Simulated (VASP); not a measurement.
# B32P33 (a cell with a defect) in VASP: single point with PBEsol

Aim: the single point of B32P33 (a cell with a defect) with PBEsol.

Program: VASP 6.6.1. These are calculated values, not measurements. Logs are shortened: lines on timing, memory, paths and dates and some standing lists are left out, and cuts for length are marked.

**1. The cell of the first run**

The cell holds a defect, 65 atoms: a = 9.040 Å, b = 9.040 Å, c = 9.040 Å, α = 90.00°, β = 90.00°, γ = 90.00°.

**2. Single point, PBEsol, collinear spin**

Contents of INCAR:

```
SYSTEM = B32P33
  PREC = Accurate
  ENCUT = 420
  EDIFF = 1E-6
  ISMEAR = -1
  SIGMA = 0.05
  LREAL = Auto
  LASPH = .TRUE.
  NELM = 200
  ALGO = Normal
  ISIF = 2
  LWAVE = .FALSE.
  LCHARG = .FALSE.
  ISPIN = 2
  MAGMOM = 0 0 0 0 0 0 0.091 0.091 0 0 0 0 0 0 0 0 0 0 0 0.091 0 0 0 0.091 0 0 0 0 0 0.091 0 0.091 0 0 0 0 0 0 0 0.091 0 0.091 0 0 0 0 0 0 0 0 0 0.091 0 0 0 0 0 0 0 0 0 0.091 0 0 0.091
  LORBIT = 11
  GGA = PS
  NBANDS = 172
  ISYM = 0
  GGA_COMPAT = .FALSE.
```

Contents of KPOINTS:

```
Automatic mesh
0
Gamma
  1 1 1
  0.25 0.25 0.25
```

Contents of POSCAR:

```
B32P33
1.0
    9.0403780000      0.0000000000      0.0000000000
    0.0000000000      9.0403780000      0.0000000000
    0.0000000000      0.0000000000      9.0403780000
B P
32 33
Direct
    0.9998850000      0.9978900000      0.0000330000
    0.9996990000      0.9992270000      0.5017420000
    0.0009120000      0.4974520000      0.0031120000
    0.9985790000      0.4987160000      0.5018910000
    0.4980220000      0.0003620000      0.0021350000
    0.5008420000      0.9982070000      0.5002970000
    0.4975450000      0.4963010000      0.0045830000
    0.4892960000      0.4912990000      0.4794650000
    0.2490860000      0.2470150000      0.0001500000
    0.2496550000      0.2495740000      0.5030240000
    0.2406160000      0.7496390000      0.0067790000
    0.2481880000      0.7465800000      0.5004410000
    0.7509890000      0.2415230000      0.0068690000
    0.7484730000      0.2485580000      0.5018380000
    0.7502830000      0.7484680000      0.0035350000
    0.7669820000      0.7625380000      0.4765060000
    0.2490930000      0.9992200000      0.2526960000
    0.2485270000      0.9967770000      0.7491240000
    0.2418850000      0.4965090000      0.2463360000
    0.2483670000      0.4998750000      0.7530210000
    0.7515830000      0.0050040000      0.2441210000
    0.7478080000      0.9963930000      0.7504680000
    0.7504100000      0.4976180000      0.2495890000
    0.7649510000      0.4822490000      0.7736670000
    0.9999890000      0.2482000000      0.2522180000
    0.9992590000      0.2471490000      0.7507560000
    0.0011250000      0.7487760000      0.2495610000
    0.9981020000      0.7471200000      0.7504750000
    0.4979770000      0.2464160000      0.2507020000
    0.5008060000      0.2472750000      0.7519810000
    0.4974380000      0.7495330000      0.2471210000
    0.4865010000      0.7542640000      0.7767060000
    0.1245550000      0.1232670000      0.1265950000
    0.1251930000      0.1237130000      0.6267890000
    0.1205690000      0.6240890000      0.1268690000
    0.1238490000      0.6233850000      0.6268070000
    0.6237070000      0.1238270000      0.1264880000
    0.6244990000      0.1229190000      0.6264720000
    0.6242220000      0.6233180000      0.1264810000
    0.5876270000      0.6806840000      0.5258050000
    0.3721680000      0.3717130000      0.1273750000
    0.3770920000      0.3766730000      0.6278330000
    0.3720790000      0.8754030000      0.1257470000
    0.3772210000      0.8697130000      0.6263410000
    0.8757330000      0.3722470000      0.1268770000
    0.8749410000      0.3726900000      0.6270970000
    0.8760360000      0.8748760000      0.1261220000
    0.8745440000      0.8733760000      0.6256000000
    0.3741320000      0.1241110000      0.3786140000
    0.3738750000      0.1227200000      0.8748190000
    0.3640110000      0.6215960000      0.3652630000
    0.3632520000      0.6246420000      0.8896610000
    0.8748400000      0.1246410000      0.3768450000
    0.8743510000      0.1217220000      0.8763620000
    0.8804920000      0.6225020000      0.3701360000
    0.8792300000      0.6243900000      0.8823550000
    0.1236780000      0.3732490000      0.3778430000
    0.1243350000      0.3730030000      0.8764280000
    0.1244550000      0.8738510000      0.3772890000
    0.1233630000      0.8736490000      0.8753150000
    0.6259210000      0.3705240000      0.3721980000
    0.6265150000      0.3622350000      0.8878230000
    0.6268970000      0.8850670000      0.3637580000
    0.6254320000      0.8760090000      0.8820900000
    0.5921740000      0.5754780000      0.7215290000
```

Potentials or basis: VASP PAW PBE potentials, release 64 (B, P).

Run with:

```sh
$ cat potpaw_PBE.64/B/POTCAR potpaw_PBE.64/P/POTCAR > POTCAR
$ mpirun -np 1 vasp_std > vasp.out
```

OUTCAR:

```text
SYSTEM = B32P33
   PREC = Accurate
   ENCUT = 420
   EDIFF = 1E-6
   ISMEAR = -1
   LREAL = Auto
   LASPH = .TRUE.
   NELM = 200
   ISIF = 2
   ISPIN = 2
   LORBIT = 11
   GGA = PS
   ISYM = 0

 ion  position               nearest neighbor table
   1  1.000  0.998  0.000-  60 1.94  47 1.95  54 1.95  33 1.97
   2  1.000  0.999  0.502-  59 1.96  48 1.96  34 1.96  53 1.96
   3  0.001  0.497  0.003-  56 1.93  35 1.93  45 1.95  58 1.96
   4  0.999  0.499  0.502-  55 1.95  57 1.96  36 1.96  46 1.96
   5  0.498  0.000  0.002-  64 1.94  37 1.95  50 1.95  43 1.95
   6  0.501  0.998  0.500-  49 1.95  38 1.95  63 1.97  44 1.97
   7  0.498  0.496  0.005-  41 1.95  39 1.96  52 1.97  62 1.99
   8  0.489  0.491  0.479-  61 1.91  51 1.93  40 1.97  42 1.98  65 2.50
   9  0.249  0.247  0.000-  50 1.95  58 1.95  33 1.96  41 1.96
  10  0.250  0.250  0.503-  34 1.95  49 1.95  57 1.96  42 1.98
  11  0.241  0.750  0.007-  52 1.90  35 1.91  60 1.95  43 1.97
  12  0.248  0.747  0.500-  36 1.95  59 1.95  51 1.97  44 1.97
  13  0.751  0.242  0.007-  62 1.90  37 1.90  54 1.95  45 1.96
  14  0.748  0.249  0.502-  38 1.95  61 1.95  53 1.96  46 1.96
[... 15 lines left out ...]
  30  0.501  0.247  0.752-  38 1.95  50 1.95  42 1.97  62 1.97
  31  0.497  0.750  0.247-  43 1.95  39 1.95  51 1.98  63 2.00
  32  0.487  0.754  0.777-  52 1.91  64 1.92  65 1.94  44 1.98  40 2.53
  33  0.125  0.123  0.127-  17 1.96   9 1.96  25 1.96   1 1.97
  34  0.125  0.124  0.627-  18 1.95  26 1.95  10 1.95   2 1.96
  35  0.121  0.624  0.127-  11 1.91  27 1.91  19 1.92   3 1.93
  36  0.124  0.623  0.627-  28 1.95  12 1.95  20 1.95   4 1.96
  37  0.624  0.124  0.126-  21 1.90  13 1.90  29 1.94   5 1.95
  38  0.624  0.123  0.626-  30 1.95  22 1.95  14 1.95   6 1.95
  39  0.624  0.623  0.126-  31 1.95  15 1.95  23 1.96   7 1.96
  40  0.588  0.681  0.526-  16 1.84   8 1.97  65 2.01  63 2.38  32 2.53  51 2.55  44 2.71
  41  0.372  0.372  0.127-   7 1.95  19 1.95  29 1.95   9 1.96
  42  0.377  0.377  0.628-  20 1.97  30 1.97   8 1.98  10 1.98  65 2.78
  43  0.372  0.875  0.126-  31 1.95  17 1.95   5 1.95  11 1.97
  44  0.377  0.870  0.626-  12 1.97   6 1.97  18 1.98  32 1.98  40 2.71
  45  0.876  0.372  0.127-  23 1.95  25 1.95   3 1.95  13 1.96
  46  0.875  0.373  0.627-  24 1.93  26 1.95   4 1.96  14 1.96
  47  0.876  0.875  0.126-  21 1.95   1 1.95  27 1.96  15 1.96
  48  0.875  0.873  0.626-  16 1.94  22 1.96  28 1.96   2 1.96
  49  0.374  0.124  0.379-  29 1.95  10 1.95   6 1.95  17 1.96
  50  0.374  0.123  0.875-   5 1.95  30 1.95   9 1.95  18 1.97
  51  0.364  0.622  0.365-  19 1.91   8 1.93  12 1.97  31 1.98  40 2.55
  52  0.363  0.625  0.890-  11 1.90  32 1.91  20 1.97   7 1.97  65 2.61
  53  0.875  0.125  0.377-  25 1.95   2 1.96  14 1.96  21 1.96
  54  0.874  0.122  0.876-   1 1.95  13 1.95  26 1.96  22 1.97
  55  0.880  0.623  0.370-  16 1.89  27 1.92   4 1.95  23 1.96
  56  0.879  0.624  0.882-  24 1.92   3 1.93  28 1.95  15 1.95
  57  0.124  0.373  0.378-  19 1.95  25 1.95   4 1.96  10 1.96
  58  0.124  0.373  0.876-  20 1.95   9 1.95   3 1.96  26 1.97
  59  0.124  0.874  0.377-  12 1.95   2 1.96  17 1.96  27 1.96
  60  0.123  0.874  0.875-   1 1.94  11 1.95  18 1.95  28 1.97
  61  0.626  0.371  0.372-   8 1.91  29 1.95  23 1.95  14 1.95
  62  0.627  0.362  0.888-  13 1.90  24 1.95  30 1.97   7 1.99  65 2.46
  63  0.627  0.885  0.364-  21 1.90   6 1.97  16 1.97  31 2.00  40 2.38
  64  0.625  0.876  0.882-  32 1.92   5 1.94  15 1.95  22 1.96
  65  0.592  0.575  0.722-  24 1.84  32 1.94  40 2.01  62 2.46   8 2.50  52 2.61  42 2.78

IMPORTANT INFORMATION: All symmetrisations will be switched off!
NOSYMM: (Re-)initialisation of all symmetry stuff for point group C_1.

----------------------------------------------------------------------------------------

                                     Primitive cell

  volume of cell :     738.8559

  direct lattice vectors                    reciprocal lattice vectors
     9.040378000  0.000000000  0.000000000     0.110614844  0.000000000  0.000000000
     0.000000000  9.040378000  0.000000000     0.000000000  0.110614844  0.000000000
     0.000000000  0.000000000  9.040378000     0.000000000  0.000000000  0.110614844

  length of vectors
     9.040378000  9.040378000  9.040378000     0.110614844  0.110614844  0.110614844

  position of ions in fractional coordinates (direct lattice)
     0.999885000  0.997890000  0.000033000
     0.999699000  0.999227000  0.501742000
[... 188 lines left out ...]
   ISIF   =      2    stress and relaxation
   ISYM   =      0    0-nonsym 1-usesym 2-fastsym
   POTIM  = 0.5000    time-step for ionic-motion
   TEBEG  =    0.0;   TEEND  =   0.0 temperature during run
   PSTRESS=    0.0 pullay stress
   NELECT =     261.0000    total number of electrons
   NUPDOWN=      -1.0000    fix difference up-down
   EMIN   =  10.00;   EMAX   =-10.00  energy-range for DOS
   EFERMI =   0.00;   METHOD = LEGACY
   ISMEAR =    -1;   SIGMA  =   0.05  broadening in eV -4-tet -1-fermi 0-gaus
   EFERMI_NEDOS =   21; number of points for ismear=-14 and -15
   IALGO  =     38    algorithm
   IMIX   =      4    mixing-type and parameters
     AMIX     =   0.40;   BMIX     =  1.00
     AMIX_MAG =   1.60;   BMIX_MAG =  1.00
  volume/ion in A,a.u.               =      11.37        76.71
  Fermi-wavevector in a.u.,A,eV,Ry     =   1.157271  2.186925 18.221959  1.339276
  Thomas-Fermi vector in A             =   2.293884
   LORBIT       =     11    0 simple, 1 ext, 2 COOP (PROOUT), +10 PAW based schemes
   GGA     = PS    functional components
   LHFCALC =     F    Hartree Fock is set to
   AEXX    =    0.0000 exact exchange contribution
   IVDW    =     0    specifies the selected vdW correction
   LEPSILON=     F    determine dielectric tensor
   LRPA    =     F    only Hartree local field effects (RPA)
 spin polarized calculation
  energy-cutoff  :      420.00
  volume of cell :      738.86
 maximum number of plane-waves:     14441
   NGX = 31   NGY = 31   NGZ = 31

 number of electron     261.0000026 magnetization       0.0002294

 number of electron     261.0000026 magnetization      -0.0000060

 Free energy of the ion-electron system (eV)
  ---------------------------------------------------
  ext. energy  EPLUGINS =         0.00000000
  ---------------------------------------------------
  free energy    TOTEN  =      -436.19487852 eV

  energy without entropy =     -436.16203682  energy(sigma->0) =     -436.17845767

 E-fermi :   8.1298     XC(G=0): -11.1843

 val. band max:        8.0430292758   @ k =   0.2500  -0.2500   0.2500
 cond. band min:       8.2026686245   @ k =  -0.2500   0.2500   0.2500
 fundamental gap:      0.1596393487
 Fermi energy:         8.1297674066

 spin component 1

 k-point     1 :       0.2500    0.2500    0.2500
  band No.  band energies     occupation
      1      -7.9471      1.00000
      2      -7.2401      1.00000
      3      -7.0622      1.00000
      4      -6.8982      1.00000
      5      -6.4046      1.00000
      6      -6.2922      1.00000
[... 569 lines left out ...]
    141      10.6705      0.00000
    142      10.6829      0.00000
 Fermi energy:         8.1297674066

 spin component 2

 k-point     1 :       0.2500    0.2500    0.2500
  band No.  band energies     occupation
      1      -7.9471      1.00000
      2      -7.2401      1.00000
      3      -7.0622      1.00000
      4      -6.8982      1.00000
      5      -6.4046      1.00000
      6      -6.2922      1.00000
[... 569 lines left out ...]
    141      10.6705      0.00000
    142      10.6829      0.00000
 [bands above 142 left out]

------------------------ aborting loop because EDIFF is reached ----------------------------------------

  FORCE on cell =-STRESS in cart. coord.  units (eV):
  Direction    XX          YY          ZZ          XY          YZ          ZX
  --------------------------------------------------------------------------------------
  -------------------------------------------------------------------------------------
  Total       16.4665668     14.0854299     28.6861132     -1.1964597     -7.3089132     -2.3230601
  in kB       35.7070418     30.5436490     62.2046027     -2.5944714    -15.8490639     -5.0374558
  external PRESSURE =      42.8184312 kB  Pullay stress =       0.0000000 kB

 VOLUME and BASIS-vectors are now :
 -----------------------------------------------------------------------------
  energy-cutoff  :      420.00
  volume of cell :      738.86
      direct lattice vectors                 reciprocal lattice vectors
     9.040378000  0.000000000  0.000000000     0.110614844  0.000000000  0.000000000
     0.000000000  9.040378000  0.000000000     0.000000000  0.110614844  0.000000000
     0.000000000  0.000000000  9.040378000     0.000000000  0.000000000  0.110614844

 POSITION                                       TOTAL-FORCE (eV/Angst)
 -----------------------------------------------------------------------------------
      9.03934      9.02130      0.00030         0.062557      0.070740      0.057669
      9.03766      9.03339      4.53594         0.026004      0.043629      0.089458
      0.00824      4.49715      0.02813         0.035983      0.114615      0.041786
      9.02753      4.50858      4.53728         0.055124      0.066645      0.062015
      4.50231      0.00327      0.01930         0.099212      0.046676      0.063819
      4.52780      9.02417      4.52287         0.076038      0.131239      0.077532
[... 57 lines left out ...]
      5.65414      7.91945      7.97443        -0.098031     -0.057422     -0.010887
      5.35348      5.20254      6.52289        -0.297906      0.034217     -0.217589
 -----------------------------------------------------------------------------------
    total drift:                               -0.004643     -0.013331      0.012021

  FREE ENERGIE OF THE ION-ELECTRON SYSTEM (eV)
  ---------------------------------------------------
  free  energy   TOTEN  =      -436.1948785226 eV

  energy  without entropy=     -436.1620368244  energy(sigma->0) =     -436.17845767

 total charge

# of ion       s       p       d       tot
------------------------------------------
    1        0.669   1.292   0.000   1.961
    2        0.667   1.280   0.000   1.948
    3        0.673   1.307   0.000   1.980
    4        0.667   1.283   0.000   1.950
    5        0.671   1.292   0.000   1.964
    6        0.668   1.267   0.000   1.935
[... 57 lines left out ...]
   64        0.991   1.580   0.000   2.571
   65        1.051   1.582   0.000   2.633
--------------------------------------------------
tot         54.389  93.305   0.000 147.694

 magnetization (x)

# of ion       s       p       d       tot
------------------------------------------
    1        0.000  -0.000   0.000  -0.000
    2       -0.000  -0.000   0.000  -0.000
    3       -0.000  -0.000   0.000  -0.000
    4       -0.000   0.000   0.000   0.000
    5       -0.000   0.000   0.000  -0.000
    6       -0.000   0.000   0.000   0.000
[... 57 lines left out ...]
   64        0.000   0.000   0.000   0.000
   65        0.000   0.000   0.000   0.000
--------------------------------------------------
tot          0.000   0.000   0.000   0.000
```

It took 34 min on 1 thread of Intel Xeon 8259CL, shared host; peak memory 0.93 GiB.

What came out:

* Free energy: -436.1949 eV
* Pressure: 4.3 GPa
* Largest force: 0.542 eV/Å
* Net moment: 0.00 μB per cell
* Valence electrons inside the program's atomic spheres: B 1.96, 1.95, 1.98, 1.94, 1.93, 2.01, 2.02, 2.05, 2.00, 2.04, 1.99 (each value once); P 2.56, 2.57, 2.60, 2.63, 2.53, 2.58 (each value once)

Forces in eV/Å, atoms in the order of the input:
```
B    0.063  0.071  0.058
B    0.026  0.044  0.089
B    0.036  0.115  0.042
B    0.055  0.067  0.062
B    0.099  0.047  0.064
B    0.076  0.131  0.078
B    0.077  0.081  0.102
B    0.002  0.149  0.052
B    0.061  0.054  0.055
B    0.011  0.012  0.051
B    0.128  0.125  0.059
B    0.094  0.001  0.025
B    0.098  0.155  0.009
B    0.063  0.053  0.073
B    0.057  0.062  0.018
B    0.023  0.217  0.108
B    0.066  0.052  0.060
B    0.162  0.092  0.156
B   -0.029  0.054  0.013
B    0.069  0.052  0.048
B    0.061  0.036  0.213
B    0.084  0.065  0.071
B    0.050  0.062  0.045
B    0.205  0.147  0.071
B    0.053  0.061  0.080
B    0.072  0.030  0.107
B    0.052  0.106  0.077
B    0.040  0.076  0.074
B    0.128  0.044  0.066
B    0.066  0.041  0.050
B    0.042  0.021  0.068
B    0.092  0.106  0.086
P   -0.054 -0.041 -0.053
P   -0.056 -0.057 -0.118
P   -0.056 -0.182 -0.043
P   -0.052 -0.082 -0.059
P   -0.205 -0.038 -0.063
P   -0.078 -0.036 -0.060
P   -0.091 -0.098 -0.023
P   -0.057 -0.503  0.193
P   -0.069 -0.050 -0.036
P    0.028 -0.009  0.018
P   -0.130 -0.100 -0.059
P   -0.029 -0.023 -0.115
P   -0.087 -0.126 -0.061
P   -0.082 -0.025 -0.082
P   -0.066 -0.088 -0.060
P   -0.043 -0.057 -0.130
P   -0.088 -0.065 -0.076
P   -0.109 -0.072 -0.088
P   -0.010 -0.001 -0.031
P   -0.059 -0.065 -0.101
P   -0.086 -0.057 -0.135
P   -0.074 -0.055 -0.079
P   -0.103 -0.116 -0.044
P   -0.047 -0.188 -0.066
P   -0.027 -0.073 -0.086
P   -0.067 -0.063 -0.072
P   -0.040 -0.058 -0.082
P   -0.071 -0.097 -0.069
P   -0.042 -0.019 -0.122
P    0.015 -0.054 -0.054
P    0.150  0.093 -0.145
P   -0.098 -0.057 -0.011
P   -0.298  0.034 -0.218
```

Levels at points of the mesh, in eV from the Fermi level:
Spin up:
| k point | band 128 | band 129 | band 130 | band 131 | band 132 | band 133 |
| --- | --- | --- | --- | --- | --- | --- |
| (0.25, 0.25, 0.25) | -0.94 | -0.85 | -0.66 | 0.17 | 1.03 | 1.31 |
Spin down:
```csv
k point,band 128,band 129,band 130,band 131,band 132,band 133
"(0.25, 0.25, 0.25)",-0.94,-0.85,-0.66,0.17,1.03,1.31
```

Caveat: the PAW data sets were made with another functional, which shifts forces and pressure a little.
